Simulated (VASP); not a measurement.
# ReP (Fm-3m) in VASP: further runs, part 2 of 2

VASP 6.6.1. The steps go on from the part before.

### Step 5. Single point, r2SCAN+D3(BJ)

Contents of POSCAR:

```
ReP
1.0
    0.0000000000      2.4458509780      2.4458509780
    2.4458509780      0.0000000000      2.4458509780
    2.4458509780      2.4458509780      0.0000000000
Re P
1 1
Direct
    0.5000000000      0.5000000000      0.5000000000
    0.0000000000      0.0000000000      0.0000000000
```

Contents of INCAR.step1:

```
SYSTEM = ReP
PREC = Accurate ; ENCUT = 520
ISMEAR = 0 ; SIGMA = 0.05
LREAL = .False. ; LASPH = .True.
NELM = 100 ; NBANDS = 13
GGA = PE ; ALGO = Normal
EDIFF = 1E-4 ; LWAVE = .True.
LCHARG = .False.
```

Contents of INCAR.step2:

```
SYSTEM = ReP
PREC = Accurate ; ENCUT = 520
EDIFF = 1E-6 ; ISMEAR = 0
SIGMA = 0.05 ; LREAL = .False.
LASPH = .True. ; NELM = 100
ALGO = Normal ; ISIF = 2
LWAVE = .False. ; LCHARG = .False.
METAGGA = R2SCAN ; LMIXTAU = .True.
IVDW = 12 ; VDW_S6 = 1.0
VDW_S8 = 0.78981345 ; VDW_A1 = 0.49484001
VDW_A2 = 5.73083694 ; NBANDS = 13
ISTART = 1
```

Contents of KPOINTS:

```
Automatic mesh
0
Gamma
  12 12 12
  0 0 0
```

Potentials or basis: VASP PAW PBE potentials, release 64 (Re, P).

Launch:

```sh
$ cat potpaw_PBE.64/Re/POTCAR potpaw_PBE.64/P/POTCAR > POTCAR
$ cp INCAR.step1 INCAR
$ mpirun -np 1 vasp_std > vasp.out
$ cp INCAR.step2 INCAR
$ mpirun -np 1 vasp_std > vasp.out
```

OUTCAR:

```text
SYSTEM = ReP
   PREC = Accurate
   ENCUT = 520
   EDIFF = 1E-6
   ISMEAR = 0
   LREAL = .False.
   LASPH = .True.
   NELM = 100
   ISIF = 2
   METAGGA = R2SCAN
   IVDW = 12
   ISTART = 1
 IVDW          = 12

 ion  position               nearest neighbor table
   1  0.500  0.500  0.500-   2 2.45   2 2.45   2 2.45   2 2.45   2 2.45   2 2.45
   2  0.000  0.000  0.000-   1 2.45   1 2.45   1 2.45   1 2.45   1 2.45   1 2.45

  LATTYP: Found a face centered cubic cell.
 ALAT       =     4.8917019560

  Lattice vectors:

 A1 = (   0.0000000000,   2.4458509780,   2.4458509780)
 A2 = (   2.4458509780,   0.0000000000,   2.4458509780)
 A3 = (   2.4458509780,   2.4458509780,   0.0000000000)

Analysis of symmetry for initial positions (statically):
=====================================================================
 Subroutine PRICEL returns:
 Original cell was already a primitive cell.

 Routine SETGRP: Setting up the symmetry group for a
 face centered cubic supercell.

 Subroutine GETGRP returns: Found 48 space group operations
 (whereof 48 operations were pure point group operations)
 out of a pool of 48 trial point group operations.

The static configuration has the point symmetry O_h .

Analysis of symmetry for dynamics (positions and initial velocities):
=====================================================================
 Subroutine PRICEL returns:
 Original cell was already a primitive cell.

 Routine SETGRP: Setting up the symmetry group for a
 face centered cubic supercell.

 Subroutine GETGRP returns: Found 48 space group operations
 (whereof 48 operations were pure point group operations)
 out of a pool of 48 trial point group operations.

The dynamic configuration has the point symmetry O_h .

 Subroutine INISYM returns: Found 48 space group operations
 (whereof 48 operations are pure point group operations),
 and found     1 'primitive' translations

----------------------------------------------------------------------------------------

                                     Primitive cell

  volume of cell :      29.2631

  direct lattice vectors                    reciprocal lattice vectors
     0.000000000  2.445850978  2.445850978    -0.204427827  0.204427827  0.204427827
     2.445850978  0.000000000  2.445850978     0.204427827 -0.204427827  0.204427827
[... 124 lines left out ...]
 number of electron      12.0000000 magnetization

 Free energy of the ion-electron system (eV)
  ---------------------------------------------------
  ext. energy  EPLUGINS =         0.00000000
  ---------------------------------------------------
  free energy    TOTEN  =       -60.11301057 eV

  energy without entropy =      -60.11005234  energy(sigma->0) =      -60.11153145

 E-fermi :   9.1446     XC(G=0): -13.3365

 val. band max:        9.1417536172   @ k =  -0.2500   0.0833   0.0000
 cond. band min:       9.1591209973   @ k =  -0.4167   0.3333   0.0833
 fundamental gap:      0.0173673800
 Fermi energy:         9.1446092164

 k-point     1 :       0.0000    0.0000    0.0000
  band No.  band energies     occupation
      1      -6.3211      2.00000
      2       6.1074      2.00000
      3       6.1074      2.00000
      4       6.1074      2.00000
      5       6.5211      2.00000
      6       6.5211      2.00000
      7       8.7671      2.00000
      8       8.7671      2.00000
      9       8.7671      2.00000
     10      16.1974      0.00000
     11      19.0474      0.00000
     12      23.2738      0.00000
     13      23.2738      0.00000
[... 354 lines left out ...]
  band No.  band energies     occupation
      1      -2.9210      2.00000
      2       0.5793      2.00000
      3       3.1726      2.00000
      4       3.3771      2.00000
      5       8.6586      2.00000
      6       8.7223      2.00000
      7       9.3852      0.00000
      8      12.8755      0.00000
      9      14.4655      0.00000
     10      14.5014      0.00000
     11      18.3030      0.00000
     12      18.8335      0.00000
     13      20.7151      0.00000

 [... further k-points ...]

------------------------ aborting loop because EDIFF is reached ----------------------------------------

 Edisp (eV)   -0.53716

 E8    (eV) :    -0.1892

  FORCE on cell =-STRESS in cart. coord.  units (eV):
  Direction    XX          YY          ZZ          XY          YZ          ZX
  --------------------------------------------------------------------------------------
  -------------------------------------------------------------------------------------
  Total      -0.34715    -0.34715    -0.34715     0.00000     0.00000     0.00000
  in kB     -19.00663   -19.00663   -19.00663     0.00000     0.00000     0.00000
  external pressure =      -19.01 kB  Pullay stress =        0.00 kB

 VOLUME and BASIS-vectors are now :
 -----------------------------------------------------------------------------
  energy-cutoff  :      520.00
  volume of cell :       29.26
      direct lattice vectors                 reciprocal lattice vectors
     0.000000000  2.445850978  2.445850978    -0.204427827  0.204427827  0.204427827
     2.445850978  0.000000000  2.445850978     0.204427827 -0.204427827  0.204427827
     2.445850978  2.445850978  0.000000000     0.204427827  0.204427827 -0.204427827

 POSITION                                       TOTAL-FORCE (eV/Angst)
 -----------------------------------------------------------------------------------
      2.44585      2.44585      2.44585         0.000000      0.000000      0.000000
      0.00000      0.00000      0.00000        -0.000000     -0.000000     -0.000000
 -----------------------------------------------------------------------------------
    total drift:                                0.000000      0.000000      0.000000

  FREE ENERGIE OF THE ION-ELECTRON SYSTEM (eV)
  ---------------------------------------------------
  free  energy   TOTEN  =       -60.6501755535 eV

  energy  without entropy=      -60.6472173303  energy(sigma->0) =      -60.64869644
```

OUTCAR.step1:

```text
SYSTEM = ReP
   PREC = Accurate
   ENCUT = 520
   ISMEAR = 0
   LREAL = .False.
   LASPH = .True.
[... 606 lines left out ...]
      2.44585      2.44585      2.44585        -0.000000     -0.000000     -0.000000
      0.00000      0.00000      0.00000         0.000000      0.000000      0.000000
 -----------------------------------------------------------------------------------
    total drift:                                0.000000      0.000000      0.000000

  FREE ENERGIE OF THE ION-ELECTRON SYSTEM (eV)
  ---------------------------------------------------
  free  energy   TOTEN  =       -16.5516915960 eV

  energy  without entropy=      -16.5486682965  energy(sigma->0) =      -16.55017995
```

Wall time 57 s (1 thread of Intel Xeon 6975P-C (Granite Rapids), shared host); peak memory 0.19 GiB.

What came out:

```yaml
Free_energy: -60.6502 eV
Pressure: -1.9 GPa
Band_gap_on_the_k_mesh: zero (bands 6 and 7 overlap by 0.80 eV)
Dispersion_energy_per_atom: -0.269 eV
```

Levels at points of the mesh, in eV from the Fermi level:
```csv
k point,band 4,band 5,band 6,band 7,band 8,band 9
"(0.00, 0.00, 0.00)",-3.04,-2.62,-2.62,-0.38,-0.38,-0.38
"(0.50, 0.00, 0.00)",-6.00,-0.24,-0.24,0.68,3.76,6.55
"(0.50, 0.50, 0.00)",-2.75,-2.75,-1.43,0.55,0.55,0.62
```

Caveat: the PAW data sets were made with another functional, which shifts forces and pressure a little; spin-orbit coupling is left out, which moves the levels of the heavy elements.

### Step 6. Summary

| level | smearing | gap on the mesh (eV) | pressure (GPa) |
| --- | --- | --- | --- |
| r2SCAN | gaussian 0.05 eV | none | 1.1 |
| r2SCAN | methfessel-paxton 0.005 eV | none | 1.2 |
| r2SCAN+D3(BJ) | gaussian 0.05 eV | none | -1.9 |

Alike in all rows: task single point; potentials or basis VASP PAW PBE potentials, release 64 (Re, P); no spin polarisation; cell as given; k mesh 12 × 12 × 12; cutoff (eV) 520.

The pressure there spans -1.9 GPa (r2SCAN+D3(BJ)) to 1.2 GPa (r2SCAN); a positive pressure means that this level wants a larger cell, a negative one a smaller.

Caveats: the PAW data sets were made with another functional, which shifts forces and pressure a little; spin-orbit coupling is left out, which moves the levels of the heavy elements.

Absolute energies hang on the potentials; compare differences alone.
